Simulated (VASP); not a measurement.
Runs of VASP 6.6.1 on BP. The structure is that of space group F-43m (No. 216), or close to it. The cells are those of the table. 

```tsv
cell	gap on the mesh (eV)	pressure (GPa)
a = 3.193, b = 3.209 Å, angles 59.8, 60.3, 59.8°, 2 atoms	(b)	-0.2
a = 3.185, b = 3.209 Å, angles 59.8, 60.5, 59.8°, 2 atoms	0.88	0.7
a = 3.241, b = 3.209 Å, angles 60.3, 59.3, 60.3°, 2 atoms	(a)	-4.9
a = 3.177, b = 3.209 Å, angles 59.7, 60.7, 59.7°, 2 atoms	0.80	(c)
```

Alike in all rows: task single point; level PBEsol; potentials or basis VASP PAW PBE potentials, release 64 (B, P); no spin polarisation; k mesh 10 × 10 × 10; cutoff (eV) 500; smearing gaussian 0.05 eV.

Question: Fill in the values left out.

Answer: (a) 1.01; (b) 0.97; (c) 1.5.

Caveats: the PAW data sets were made with another functional, which shifts forces and pressure a little; the stress differs along the axes, from -8 to -3 GPa (at least some runs); the stress differs along the axes, from -0 to 5 GPa (at least some runs); semilocal functionals underestimate gaps, and a narrow one can read as zero (at least some runs).

A k mesh can miss the band edges.

Timing: 4 timed runs behind this (PBEsol single point; inputs of 2 atoms) took 11 to 12 s of wall time each, on one MPI rank of Intel Xeon Platinum 8259CL (Skylake/Cascade Lake). Launch command: `mpirun -np 1 vasp_std > vasp.out`. The hosts were shared with other jobs.
